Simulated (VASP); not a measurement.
# NaZn15O16 (a cell with a defect) in VASP: relaxation of the atoms with PBE

Aim: the relaxation of the atoms of NaZn15O16 (a cell with a defect) with PBE.

Program: VASP 6.6.1. These are calculated values, not measurements. Logs are shortened: lines on timing, memory, paths and dates and some standing lists are left out, and cuts for length are marked.

### 1 The cell of the first run

The cell holds a defect, 32 atoms: a = 6.560 Å, b = 6.560 Å, c = 10.588 Å, α = 90.00°, β = 90.00°, γ = 120.00°.

### 2 Relaxation of the atoms, PBE

The input, INCAR:

```
ALGO     = Normal         # electronic algorithm
EDIFF    = 1E-7           # SCF threshold, eV
EDIFFG   = -0.03          # ionic threshold
ENCUT    = 520            # plane-wave cutoff, eV
GGA      = PE             # functional
GGA_COMPAT= False        
IBRION   = 2              # ionic algorithm
ISIF     = 2              # what is computed and relaxed
ISMEAR   = 0              # smearing method
LASPH    = True           # aspherical terms in the spheres
LCHARG   = False          # write CHGCAR
LREAL    = Auto         
LWAVE    = False          # write WAVECAR
NELECT   = 284.0        
NELM     = 120            # most SCF steps
NELMIN   = 4            
NSW      = 100            # ionic steps
PREC     = Accurate       # precision mode
SIGMA    = 0.01           # smearing width, eV
```

The input, KPOINTS:

```
Automatic mesh
0
Gamma
  1 1 1
  0.25 0.25 0.25
```

The input, POSCAR:

```
NaZn15O16
1.0
    6.5598299800      0.0000000000      0.0000000000
   -3.2799149900      5.6809794100      0.0000000000
    0.0000000000      0.0000000000     10.5880969600
Zn O Na
15 16 1
Direct
    0.3333333300      0.1666666700      0.2503066000
    0.1666666700      0.3333333300      0.0003066000
    0.3333333300      0.1666666700      0.7503066000
    0.1666666700      0.3333333300      0.5003066000
    0.3333333300      0.6666666700      0.2503066000
    0.1666666700      0.8333333300      0.0003066000
    0.3333333300      0.6666666700      0.7503066000
    0.1666666700      0.8333333300      0.5003066000
    0.8333333300      0.1666666700      0.2503066000
    0.6666666700      0.3333333300      0.0003066000
    0.8333333300      0.1666666700      0.7503066000
    0.8333333300      0.6666666700      0.2503066000
    0.6666666700      0.8333333300      0.0003066000
    0.8333333300      0.6666666700      0.7503066000
    0.6666666700      0.8333333300      0.5003066000
    0.3333333300      0.1666666700      0.4398484000
    0.1666666700      0.3333333300      0.1898484000
    0.3333333300      0.1666666700      0.9398484000
    0.1666666700      0.3333333300      0.6898484000
    0.3333333300      0.6666666700      0.4398484000
    0.1666666700      0.8333333300      0.1898484000
    0.3333333300      0.6666666700      0.9398484000
    0.1666666700      0.8333333300      0.6898484000
    0.8333333300      0.1666666700      0.4398484000
    0.6666666700      0.3333333300      0.1898484000
    0.8333333300      0.1666666700      0.9398484000
    0.6666666700      0.3333333300      0.6898484000
    0.8333333300      0.6666666700      0.4398484000
    0.6666666700      0.8333333300      0.1898484000
    0.8333333300      0.6666666700      0.9398484000
    0.6666666700      0.8333333300      0.6898484000
    0.6666666700      0.3333333300      0.5003066000
```

Potentials or basis: VASP PAW PBE potentials, release 64 (Zn, O, Na_pv).

Command:

```bash
$ cat potpaw_PBE.64/Zn/POTCAR potpaw_PBE.64/O/POTCAR potpaw_PBE.64/Na_pv/POTCAR > POTCAR
$ mpirun -np 1 vasp_std > vasp.out
```

OUTCAR:

```text
EDIFF = 1E-7
   EDIFFG = -0.03
   ENCUT = 520
   GGA = PE
   IBRION = 2
   ISIF = 2
   ISMEAR = 0
   LASPH = True
   LREAL = Auto
   NELECT = 284.0
   NELM = 120
   NELMIN = 4
   NSW = 100
   PREC = Accurate

 ion  position               nearest neighbor table
   1  0.333  0.167  0.250-  17 2.00  25 2.00  21 2.00  16 2.01
   2  0.167  0.333  0.000-  18 2.00  26 2.00  22 2.00  17 2.01
   3  0.333  0.167  0.750-  19 2.00  27 2.00  23 2.00  18 2.01
   4  0.167  0.333  0.500-  16 2.00  24 2.00  20 2.00  19 2.01
   5  0.333  0.667  0.250-  21 2.00  29 2.00  17 2.00  20 2.01
   6  0.167  0.833  0.000-  22 2.00  30 2.00  18 2.00  21 2.01
[... 24 lines left out ...]
  31  0.667  0.833  0.690-  14 2.00   7 2.00  11 2.00  15 2.01
  32  0.667  0.333  0.500-  24 2.00  16 2.00  28 2.00  27 2.01

  LATTYP: Found a hexagonal cell.
 ALAT       =     6.5598299800
 C/A-ratio  =     1.6140810040

  Lattice vectors:

 A1 = (   6.5598299800,   0.0000000000,   0.0000000000)
 A2 = (  -3.2799149900,   5.6809794100,   0.0000000000)
 A3 = (   0.0000000000,   0.0000000000,  10.5880969600)

Analysis of symmetry for initial positions (statically):
=====================================================================
 Subroutine PRICEL returns:
 Original cell was already a primitive cell.

 Routine SETGRP: Setting up the symmetry group for a
 hexagonal supercell.

 Subroutine GETGRP returns: Found  6 space group operations
 (whereof  6 operations were pure point group operations)
 out of a pool of 24 trial point group operations.

The static configuration has the point symmetry C_3v.

Analysis of symmetry for dynamics (positions and initial velocities):
=====================================================================
 Subroutine PRICEL returns:
 Original cell was already a primitive cell.

 Routine SETGRP: Setting up the symmetry group for a
 hexagonal supercell.

 Subroutine GETGRP returns: Found  6 space group operations
 (whereof  6 operations were pure point group operations)
 out of a pool of 24 trial point group operations.

The dynamic configuration has the point symmetry C_3v.

 Subroutine INISYM returns: Found  6 space group operations
 (whereof  6 operations are pure point group operations),
 and found     1 'primitive' translations

----------------------------------------------------------------------------------------

[... 149 lines left out ...]
  volume/ion in A,a.u.               =      12.33        83.21
  Fermi-wavevector in a.u.,A,eV,Ry     =   1.467134  2.772481 29.286288  2.152481
  Thomas-Fermi vector in A             =   2.582788
   LORBIT       =      0    0 simple, 1 ext, 2 COOP (PROOUT), +10 PAW based schemes
   GGA     = PE    functional components
   LHFCALC =     F    Hartree Fock is set to
   AEXX    =    0.0000 exact exchange contribution
   IVDW    =     0    specifies the selected vdW correction
   LEPSILON=     F    determine dielectric tensor
   LRPA    =     F    only Hartree local field effects (RPA)
 conjugate gradient relaxation of ions
 non-spin polarized calculation
 Gauss-broadening in eV      SIGMA  =   0.01
  energy-cutoff  :      520.00
  volume of cell :      394.58
 maximum number of plane-waves:     10629
 NGX is ok and might be reduce to    48
   NGX = 25   NGY = 25   NGZ = 39

--------------------------------------- Ionic step        1  -------------------------------------------

 number of electron     284.0000227 magnetization

 Free energy of the ion-electron system (eV)
  ---------------------------------------------------
  ext. energy  EPLUGINS =         0.00000000
  ---------------------------------------------------
  free energy    TOTEN  =      -141.70122854 eV

  energy without entropy =     -141.70122854  energy(sigma->0) =     -141.70122854

------------------------ aborting loop because EDIFF is reached ----------------------------------------

  FORCE on cell =-STRESS in cart. coord.  units (eV):
  Direction    XX          YY          ZZ          XY          YZ          ZX
  --------------------------------------------------------------------------------------
  -------------------------------------------------------------------------------------
  Total       10.0287611     10.0287611     13.1883746      0.0000000      0.0000000      0.0000000
  in kB       40.7215369     40.7215369     53.5510693      0.0000000      0.0000000      0.0000000
  external PRESSURE =      44.9980477 kB  Pullay stress =       0.0000000 kB
[... 179 lines left out ...]
  FREE ENERGIE OF THE ION-ELECTRON SYSTEM (eV)
  ---------------------------------------------------
  free  energy   TOTEN  =      -142.3402974330 eV

  energy  without entropy=     -142.3402974330  energy(sigma->0) =     -142.34029743

[... ionic steps 4 to 11 ...]

--------------------------------------- Ionic step       12  -------------------------------------------

 number of electron     284.0000119 magnetization

------------------------ aborting loop because EDIFF is reached ----------------------------------------
[... 127 lines left out ...]
--------------------------------------- Ionic step       14  -------------------------------------------

 number of electron     284.0000125 magnetization

 Free energy of the ion-electron system (eV)
  ---------------------------------------------------
  ext. energy  EPLUGINS =         0.00000000
  ---------------------------------------------------
  free energy    TOTEN  =      -142.41766659 eV

  energy without entropy =     -142.41766659  energy(sigma->0) =     -142.41766659

 E-fermi :   0.8830     XC(G=0): -10.6753

 val. band max:        0.8162056276   @ k =   0.2500   0.2500   0.2500
 cond. band min:       3.8729208232   @ k =   0.2500   0.2500   0.2500
 fundamental gap:      3.0567151956
 Fermi energy:         0.8829961148

 k-point     1 :       0.2500    0.2500    0.2500
  band No.  band energies     occupation
      1     -19.6384      2.00000
      2     -19.6369      2.00000
      3     -19.6337      2.00000
      4     -16.8484      2.00000
      5     -16.6606      2.00000
      6     -16.6300      2.00000
[... 146 lines left out ...]
    153       7.7740      0.00000
    154       7.9447      0.00000
 [bands above 154 left out]

------------------------ aborting loop because EDIFF is reached ----------------------------------------

  FORCE on cell =-STRESS in cart. coord.  units (eV):
  Direction    XX          YY          ZZ          XY          YZ          ZX
  --------------------------------------------------------------------------------------
  -------------------------------------------------------------------------------------
  Total       11.2871720     11.2871720     13.9826323      0.0000000      0.0000000      0.0000000
  in kB       45.8312833     45.8312833     56.7761333      0.0000000      0.0000000      0.0000000
  external PRESSURE =      49.4795666 kB  Pullay stress =       0.0000000 kB
[... 47 lines left out ...]
  FREE ENERGIE OF THE ION-ELECTRON SYSTEM (eV)
  ---------------------------------------------------
  free  energy   TOTEN  =      -142.4176665937 eV

  energy  without entropy=     -142.4176665937  energy(sigma->0) =     -142.41766659

 reached required accuracy - stopping structural energy minimisation
```

OSZICAR:

```text
N       E                     dE             d eps       ncg     rms          rms(c)
DAV:   1     0.400232454440E+04    0.40023E+04   -0.12480E+05   340   0.241E+03
DAV:   2     0.796537346011E+03   -0.32058E+04   -0.30514E+04   340   0.666E+02
DAV:   3    -0.664193562633E+02   -0.86296E+03   -0.83070E+03   358   0.275E+02
[... 202 lines left out ...]
DAV:   6    -0.142417667002E+03   -0.28410E-05   -0.46314E-05   416   0.424E-02    0.616E-03
DAV:   7    -0.142417666853E+03    0.14938E-06   -0.39301E-06   424   0.101E-02    0.491E-03
DAV:   8    -0.142417666740E+03    0.11241E-06   -0.17866E-06   408   0.616E-03    0.337E-03
DAV:   9    -0.142417666636E+03    0.10411E-06   -0.31407E-07   240   0.100E-02    0.177E-03
DAV:  10    -0.142417666594E+03    0.42557E-07   -0.41092E-07   344   0.681E-03
  14 F= -.14241767E+03 E0= -.14241767E+03  d E =-.672659E-03
```

It took 69 min on 1 thread of AMD EPYC 7R13, shared host; peak memory 0.53 GiB.

What came out:

| Property | Result |
| --- | --- |
| Free energy | -142.4177 eV |
| Energy gained by relaxing | 22.4 meV/atom |
| Ionic steps | 14 |
| Largest force after relaxing | 0.025 eV/Å |

Forces on the atoms (eV/Å):
```
Zn   0.002  0.001  0.022
Zn   0.000  0.007  0.004
Zn  -0.008 -0.005 -0.012
Zn   0.000  0.009  0.002
Zn   0.000  0.000  0.013
Zn   0.006 -0.003  0.004
Zn   0.000  0.000 -0.017
Zn   0.008 -0.005  0.002
Zn  -0.002  0.001  0.022
Zn   0.000  0.000 -0.025
Zn   0.008 -0.005 -0.012
Zn   0.000 -0.003  0.022
Zn  -0.006 -0.003  0.004
Zn   0.000  0.009 -0.012
Zn  -0.008 -0.005  0.002
O    0.003  0.002 -0.003
O    0.000 -0.003  0.016
O   -0.005 -0.003  0.000
O    0.000 -0.003 -0.010
O    0.000  0.000 -0.014
O   -0.003  0.002  0.016
O    0.000  0.000 -0.007
O   -0.003  0.002 -0.010
O   -0.003  0.002 -0.003
O    0.000  0.000 -0.003
O    0.005 -0.003  0.000
O    0.000  0.000  0.006
O    0.000 -0.004 -0.003
O    0.003  0.002  0.016
O    0.000  0.005  0.000
O    0.003  0.002 -0.010
Na   0.000  0.000 -0.010
```

Step by step:
```tsv
step	energy change (eV)	largest force (eV/Å)	pressure (GPa)
1	0.0000	2.3425	4.50
2	-0.6368	0.5221	4.87
3	-0.6391	0.4261	4.90
4	-0.6840	0.2893	4.93
5	-0.6874	0.2409	4.93
6	-0.6984	0.1462	4.94
7	-0.7000	0.1076	4.94
8	-0.7056	0.1218	4.96
9	-0.7080	0.1390	4.97
10	-0.7122	0.0914	4.97
11	-0.7130	0.0985	4.97
12	-0.7154	0.0601	4.96
13	-0.7158	0.0409	4.95
14	-0.7164	0.0245	4.95
```

Final structure:
```
CELL_PARAMETERS angstrom
6.55983 0.00000 0.00000
-3.27991 5.68098 0.00000
0.00000 0.00000 10.58810
ATOMIC_POSITIONS crystal
Zn 0.33312 0.16656 0.25072
Zn 0.16747 0.33494 0.00013
Zn 0.33233 0.16617 0.75106
Zn 0.16396 0.32792 0.49626
Zn 0.33333 0.66667 0.25265
Zn 0.16747 0.83253 0.00013
Zn 0.33333 0.66667 0.74631
Zn 0.16396 0.83604 0.49626
Zn 0.83344 0.16656 0.25072
Zn 0.66667 0.33333 0.99740
Zn 0.83383 0.16617 0.75106
Zn 0.83344 0.66688 0.25072
Zn 0.66506 0.83253 0.00013
Zn 0.83383 0.66767 0.75106
Zn 0.67208 0.83604 0.49626
O 0.31531 0.15765 0.43392
O 0.16828 0.33655 0.18766
O 0.33038 0.16519 0.94246
O 0.16620 0.33240 0.69058
O 0.33333 0.66667 0.44230
O 0.16828 0.83172 0.18766
O 0.33333 0.66667 0.93743
O 0.16620 0.83380 0.69058
O 0.84235 0.15765 0.43392
O 0.66667 0.33333 0.18697
O 0.83481 0.16519 0.94246
O 0.66667 0.33333 0.71338
O 0.84235 0.68469 0.43392
O 0.66345 0.83172 0.18766
O 0.83481 0.66962 0.94246
O 0.66760 0.83380 0.69058
Na 0.66667 0.33333 0.50764
```

Levels at points of the mesh, in eV from the Fermi level:
| k point | band 139 | band 140 | band 141 | band 142 | band 143 | band 144 | band 145 | band 146 |
| --- | --- | --- | --- | --- | --- | --- | --- | --- |
| (0.25, 0.25, 0.25) | -0.54 | -0.43 | -0.31 | -0.07 | 2.99 | 3.88 | 4.29 | 4.44 |

Caveat: the k points lie up to 1.11 Å⁻¹ apart, too coarse for converged energies, forces and pressures; the cell carries a net charge on a neutralising background, which shifts energy and pressure; the cell is charged against a uniform background, so pressure and absolute levels hang on convention.
